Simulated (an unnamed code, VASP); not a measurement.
One calculation of BN, two programs

File INCAR:

```
PREC = Accurate ; ENCUT = 520
EDIFF = 1E-6 ; ISMEAR = 0
SIGMA = 0.02 ; LREAL = F
LASPH = T ; NELM = 120
ALGO = Normal ; ISIF = 2
LWAVE = F ; LCHARG = F
LDIPOL = T ; IDIPOL = 3
DIPOL = 0.5 0.5 0.500 ; GGA = PE
IVDW = 12 ; NBANDS = 11
GGA_COMPAT = F ; NELMDL = -8
```

The input KPOINTS:

```
Automatic mesh
0
Gamma
  12 12 1
```

Contents of POSCAR:

```
BN
1.0
    2.5620000000      0.0000000000      0.0000000000
   -1.2810000000      2.2187570845      0.0000000000
    0.0000000000      0.0000000000     28.0000000000
B N
1 1
Direct
    0.3333333333      0.6666666667      0.5076607143
    0.6666666667      0.3333333333      0.4923392857
```

Input for the unnamed code:

```yaml
crystal:
  lattice:
    - [2.562, 0.0, 0.0]
    - [-1.281, 2.2187570845, 0.0]
    - [0.0, 0.0, 28.0]
  atoms:
    - { symbol: B, position: [0.3333333333, 0.6666666667, 0.5076607143] }
    - { symbol: "N", position: [0.6666666667, 0.3333333333, 0.4923392857] }
  periodic: [true, true, false]
basis:
  ecutwfc: 420
kpoints:
  mp_grid: { grid: [12, 12, 1] }
hamiltonian:
  xc: pbe
  pseudopotentials: { kind: paw, paw: { folder: soft_1 } }
  dispersion: d3bj
scf:
  occupations: { method: gaussian, width: 0.02 }
output:
  forces: true
  stress: true
  eigenvalues: true
```

Alike in both runs: task single point; functional PBE; dispersion D3(BJ); k mesh 12 × 12 × 1; occupations gaussian, width 0.02 eV; no spin polarisation.

```csv
,VASP,unnamed code
version,VASP 6.6.1,unnamed code
potentials or method,"VASP PAW PBE potentials, release 64 (B, N), cutoff 520 eV","scalar-relativistic, plane waves, PAW"
valence electrons in the cell,8,8
```

|  | VASP | unnamed code | unnamed code less VASP |
| --- | --- | --- | --- |
| gap on the k mesh at the Fermi level (eV) | 3.13 | 3.14 | +0.008 |
| least direct gap on the mesh (eV) | 3.24 | 3.24 | -0.002 |
| rms of the force components (eV/Å) | 3.567 | 3.571 | +0.0046 |

Atom by atom the forces differ by 0.005 eV/Å (rms over components).

Run times:

|  | unnamed code | VASP |
| --- | --- | --- |
| wall time | 3.5 s | not given |
| run on | 1 thread | 1 core |
| processor | Arm Neoverse V2 | Intel Xeon 6975P-C (Granite Rapids) |
| launch command | `dft run input.yaml --threads 1 --pin off --max-ram 3072MiB --backend cpu --events-out ev --progress --plain --runs-dir out` | `mpirun -np 1 vasp_std > vasp.out` |

Each time is that of a single run on a shared host, so it is rough. A time includes anything else that the run computed. The unnamed code was a development build.
